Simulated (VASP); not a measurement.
# Sn3Br (P1) in VASP: single point with PBE

Aim: the single point of Sn3Br with PBE.

All numbers are computed with VASP 6.6.1; they aren't measurements. Logs are shortened: lines on timing, memory, paths and dates and some standing lists are left out, and cuts for length are marked.

### Step 1. The cell of the first run

The typed cell holds 8 atoms: a = 3.345 Å, b = 5.956 Å, c = 12.600 Å, α = 102.57°, β = 86.96°, γ = 90.16°.

### Step 2. Single point, PBE

Input file INCAR:

```
PREC = Accurate
ENCUT = 520
EDIFF = 1E-6
ISMEAR = 0
SIGMA = 0.1
LREAL = False
LASPH = True
NELM = 60
ALGO = Normal
ISIF = 2
LWAVE = False
LCHARG = False
GGA = PE
NBANDS = 59
```

Input file KPOINTS:

```
regular mesh
0
Gamma
  6 4 2
```

Input file POSCAR:

```
Sn3Br
1.0
    3.3424845392     -0.0039755045      0.1204906117
   -0.0093471349      5.9556576738     -0.0178111365
    0.2228456736     -2.7060670701     12.3037695291
Sn Br
6 2
Direct
    0.2627179533      0.4286613711      1.0013002799
    0.0008943428      0.1950508015      0.4986935069
    0.5346530211      0.0805174802      0.2810324537
    0.2505829122      0.8104522989      0.7451055392
    0.6902476561      0.5510981589      0.2233372730
    0.9121717030      0.3170260991      0.7588719251
    1.0649766057      0.7032135943      0.5093367624
    0.2837558056      0.9139801963      0.9823222598
```

Potentials or basis: VASP PAW PBE potentials, release 64 (Sn_d, Br).

Command:

```sh
cat potpaw_PBE.64/Sn_d/POTCAR potpaw_PBE.64/Br/POTCAR > POTCAR
mpirun -np 1 vasp_std > vasp.out
```

OUTCAR:

```text
PREC = Accurate
   ENCUT = 520
   EDIFF = 1E-6
   ISMEAR = 0
   LREAL = False
   LASPH = True
   NELM = 60
   ISIF = 2
   GGA = PE

 ion  position               nearest neighbor table
   1  0.263  0.429  0.001-   8 2.95   8 3.02   5 3.15   5 3.25   6 3.26   6 3.59
   2  0.001  0.195  0.499-   7 2.97   7 3.01   3 3.14   3 3.17   6 3.20
   3  0.535  0.081  0.281-   5 3.08   5 3.12   2 3.14   2 3.17
   4  0.251  0.810  0.745-   8 2.93   7 3.00   6 3.18   6 3.19   6 3.72   6 3.72
   5  0.690  0.551  0.223-   3 3.08   3 3.12   1 3.15   1 3.25
   6  0.912  0.317  0.759-   4 3.18   4 3.19   2 3.20   1 3.26   1 3.59   4 3.72   4 3.72
   7  0.065  0.703  0.509-   2 2.97   4 3.00   2 3.01
   8  0.284  0.914  0.982-   4 2.93   1 2.95   1 3.02

  LATTYP: Found a triclinic cell.
 ALAT       =    12.5998096735
 B/A-ratio  =     0.4726810798
 C/A-ratio  =     0.2654530520
 COS(alpha) =     0.0028647683
 COS(beta)  =     0.0531085872
 COS(gamma) =     0.2177173463

  Lattice vectors:

 A1 = (   0.2228456736,  -2.7060670701,  12.3037695291)
 A2 = (   0.0093471349,  -5.9556576738,   0.0178111365)
 A3 = (   3.3424845392,  -0.0039755045,   0.1204906117)

Analysis of symmetry for initial positions (statically):
=====================================================================
 Subroutine PRICEL returns:
 Original cell was already a primitive cell.

 Routine SETGRP: Setting up the symmetry group for a
 triclinic supercell.

 Subroutine GETGRP returns: Found  1 space group operations
 (whereof  1 operations were pure point group operations)
 out of a pool of  2 trial point group operations.

The static configuration has the point symmetry C_1 .

Analysis of symmetry for dynamics (positions and initial velocities):
=====================================================================
 Subroutine PRICEL returns:
 Original cell was already a primitive cell.

 Routine SETGRP: Setting up the symmetry group for a
 triclinic supercell.

 Subroutine GETGRP returns: Found  1 space group operations
 (whereof  1 operations were pure point group operations)
 out of a pool of  2 trial point group operations.

The dynamic configuration has the point symmetry C_1 .

 Subroutine INISYM returns: Found  1 space group operations
 (whereof  1 operations are pure point group operations),
[... 109 lines left out ...]
   LREAL  =      F    real-space projection
   EDIFFG = 0.1E-04   stopping-criterion for IOM
   NSW    =      0    number of steps for IOM
   IBRION =     -1    ionic relax: 0-MD 1-quasi-New 2-CG
   NFREE  =      0    steps in history (QN), initial steepest desc. (CG)
   ISIF   =      2    stress and relaxation
   ISYM   =      2    0-nonsym 1-usesym 2-fastsym
   POTIM  = 0.5000    time-step for ionic-motion
   TEBEG  =    0.0;   TEEND  =   0.0 temperature during run
   PSTRESS=    0.0 pullay stress
   NELECT =      98.0000    total number of electrons
   NUPDOWN=      -1.0000    fix difference up-down
   EMIN   =  10.00;   EMAX   =-10.00  energy-range for DOS
   EFERMI =   0.00;   METHOD = LEGACY
   ISMEAR =     0;   SIGMA  =   0.10  broadening in eV -4-tet -1-fermi 0-gaus
   EFERMI_NEDOS =   21; number of points for ismear=-14 and -15
   IALGO  =     38    algorithm
   IMIX   =      4    mixing-type and parameters
     AMIX     =   0.40;   BMIX     =  1.00
     AMIX_MAG =   1.60;   BMIX_MAG =  1.00
  volume/ion in A,a.u.               =      30.58       206.34
  Fermi-wavevector in a.u.,A,eV,Ry     =   1.206867  2.280648 19.817265  1.456528
  Thomas-Fermi vector in A             =   2.342522
   LORBIT       =      0    0 simple, 1 ext, 2 COOP (PROOUT), +10 PAW based schemes
   GGA     = PE    functional components
   LHFCALC =     F    Hartree Fock is set to
   AEXX    =    0.0000 exact exchange contribution
   IVDW    =     0    specifies the selected vdW correction
   LEPSILON=     F    determine dielectric tensor
   LRPA    =     F    only Hartree local field effects (RPA)
 non-spin polarized calculation
 Gauss-broadening in eV      SIGMA  =   0.10
  energy-cutoff  :      520.00
  volume of cell :      244.61
 maximum number of plane-waves:      6620
 NGX is ok and might be reduce to    28
   NGX = 13   NGY = 23   NGZ = 47

 number of electron      98.0000011 magnetization

 Free energy of the ion-electron system (eV)
  ---------------------------------------------------
  ext. energy  EPLUGINS =         0.00000000
  ---------------------------------------------------
  free energy    TOTEN  =       -27.54875434 eV

  energy without entropy =      -27.53529590  energy(sigma->0) =      -27.54202512

 E-fermi :   5.5395     XC(G=0):  -9.3897

 val. band max:        5.4947841435   @ k =   0.1667   0.5000   0.5000
 cond. band min:       5.5554893635   @ k =  -0.3333   0.2500   0.0000
 fundamental gap:      0.0607052201
 Fermi energy:         5.5394655913

 k-point     1 :       0.0000    0.0000    0.0000
  band No.  band energies     occupation
      1     -16.1527      2.00000
      2     -16.1442      2.00000
      3     -16.0886      2.00000
      4     -16.0609      2.00000
      5     -16.0586      2.00000
      6     -16.0545      2.00000
[... 1477 lines left out ...]
     58       9.4065      0.00000
     59       9.8076      0.00000

 [... further k-points ...]

------------------------ aborting loop because EDIFF is reached ----------------------------------------

  FORCE on cell =-STRESS in cart. coord.  units (eV):
  Direction    XX          YY          ZZ          XY          YZ          ZX
  --------------------------------------------------------------------------------------
  -------------------------------------------------------------------------------------
  Total       -0.0643726      0.0099706     -0.1024244      0.0527281      0.0190867      0.0301036
  in kB       -0.4216373      0.0653071     -0.6708750      0.3453666      0.1250170      0.1971774
  external PRESSURE =      -0.3424017 kB  Pullay stress =       0.0000000 kB

 VOLUME and BASIS-vectors are now :
 -----------------------------------------------------------------------------
  energy-cutoff  :      520.00
  volume of cell :      244.61
      direct lattice vectors                 reciprocal lattice vectors
     3.342484539 -0.003975505  0.120490612     0.299371048  0.000453932 -0.005322367
    -0.009347135  5.955657674 -0.017811137    -0.001133000  0.168016365  0.036973712
     0.222845674 -2.706067070 12.303769529    -0.002933376  0.000238778  0.081381550

 POSITION                                       TOTAL-FORCE (eV/Angst)
 -----------------------------------------------------------------------------------
      0.87441      2.54840      0.04002         0.001307      0.000351      0.005162
      0.11230     -0.18785      6.13244        -0.004101     -0.000169     -0.004693
      1.84894     -0.28308      3.52075         0.001478      0.008769      0.001543
      0.99604      2.80947      9.18336         0.000344     -0.007774     -0.000320
      2.35176      2.67504      2.82124         0.002909     -0.008100     -0.002704
      3.21507     -0.16909      9.44125        -0.000916      0.004486      0.005756
      0.32411      2.80954      6.26207        -0.000265     -0.000408     -0.000929
      1.15881      2.78400     12.10418        -0.000757      0.002846     -0.003814
 -----------------------------------------------------------------------------------
    total drift:                                0.000919     -0.000601      0.000604

  FREE ENERGIE OF THE ION-ELECTRON SYSTEM (eV)
  ---------------------------------------------------
  free  energy   TOTEN  =       -27.5487543450 eV

  energy  without entropy=      -27.5352959046  energy(sigma->0) =      -27.54202512
```

OSZICAR:

```text
N       E                     dE             d eps       ncg     rms          rms(c)
DAV:   1     0.114731172108E+04    0.11473E+04   -0.46568E+04  3530   0.233E+03
DAV:   2     0.178652978955E+03   -0.96866E+03   -0.94610E+03  3304   0.672E+02
DAV:   3    -0.113881278424E+02   -0.19004E+03   -0.18287E+03  3716   0.228E+02
DAV:   4    -0.272451486168E+02   -0.15857E+02   -0.15458E+02  3850   0.648E+01
DAV:   5    -0.277748729280E+02   -0.52972E+00   -0.52651E+00  3733   0.125E+01    0.701E+00
DAV:   6    -0.275592179947E+02    0.21565E+00   -0.41651E-01  5253   0.832E+00    0.416E+00
DAV:   7    -0.275545638094E+02    0.46542E-02   -0.52835E-01  3965   0.472E+00    0.693E-01
DAV:   8    -0.275482562275E+02    0.63076E-02   -0.76678E-02  3829   0.279E+00    0.466E-01
DAV:   9    -0.275482602451E+02   -0.40176E-05   -0.24361E-02  3816   0.909E-01    0.186E-01
DAV:  10    -0.275486323370E+02   -0.37209E-03   -0.28872E-03  4533   0.399E-01    0.538E-02
DAV:  11    -0.275487386451E+02   -0.10631E-03   -0.40256E-04  3928   0.174E-01    0.201E-02
DAV:  12    -0.275487567184E+02   -0.18073E-04   -0.74096E-05  4189   0.548E-02    0.130E-02
DAV:  13    -0.275487547820E+02    0.19364E-05   -0.79472E-06  3960   0.233E-02    0.326E-03
DAV:  14    -0.275487543450E+02    0.43707E-06   -0.20244E-06  2565   0.110E-02
   1 F= -.27548754E+02 E0= -.27542025E+02  d E =-.134584E-01
```

Wall time 3.3 min (1 thread of Intel Xeon 6975P-C (Granite Rapids), shared host); peak memory 0.52 GiB.

Results:

```yaml
Free_energy: -27.5488 eV
Pressure: 0.0 GPa
Largest_force: 0.009 eV/Å
Band_gap_on_the_k_mesh: zero (bands 49 and 50 overlap by 2.94 eV)
```

Forces on the atoms (eV/Å):
```
Sn   0.001  0.000  0.005
Sn  -0.004  0.000 -0.005
Sn   0.001  0.009  0.002
Sn   0.000 -0.008  0.000
Sn   0.003 -0.008 -0.003
Sn  -0.001  0.004  0.006
Br   0.000  0.000 -0.001
Br  -0.001  0.003 -0.004
```

Levels at points of the mesh, in eV from the Fermi level:
| k point | band 44 | band 45 | band 46 | band 47 | band 48 | band 49 | band 50 | band 51 | band 52 | band 53 |
| --- | --- | --- | --- | --- | --- | --- | --- | --- | --- | --- |
| (0.00, 0.00, 0.00) | -2.72 | -1.67 | -1.18 | -1.14 | -0.52 | 0.02 | 2.36 | 2.97 | 3.43 | 4.10 |
| (0.50, 0.00, 0.00) | -3.03 | -2.53 | -2.02 | -1.57 | -1.29 | -1.12 | -1.05 | -0.57 | -0.52 | 0.75 |
| (0.00, 0.50, 0.00) | -1.41 | -1.13 | -1.12 | -0.24 | -0.06 | 0.80 | 1.52 | 1.60 | 1.87 | 2.23 |
| (0.50, 0.50, 0.00) | -2.78 | -2.40 | -2.22 | -2.10 | -1.98 | -1.29 | -1.14 | 0.41 | 1.17 | 1.51 |
| (0.00, 0.00, 0.50) | -2.59 | -2.18 | -1.18 | -1.14 | -0.47 | 1.70 | 2.28 | 2.36 | 3.28 | 3.52 |
| (0.50, 0.00, 0.50) | -2.66 | -2.61 | -2.06 | -1.87 | -1.43 | -1.11 | -0.58 | -0.55 | -0.37 | 0.51 |
| (0.00, 0.50, 0.50) | -1.39 | -1.13 | -1.12 | -0.39 | -0.10 | 0.76 | 1.51 | 1.73 | 1.96 | 2.22 |
| (0.50, 0.50, 0.50) | -2.73 | -2.38 | -2.25 | -2.11 | -2.05 | -1.30 | -1.14 | 0.47 | 1.20 | 1.55 |

Caveat: spin-orbit coupling is left out, which moves the levels of the heavy elements.
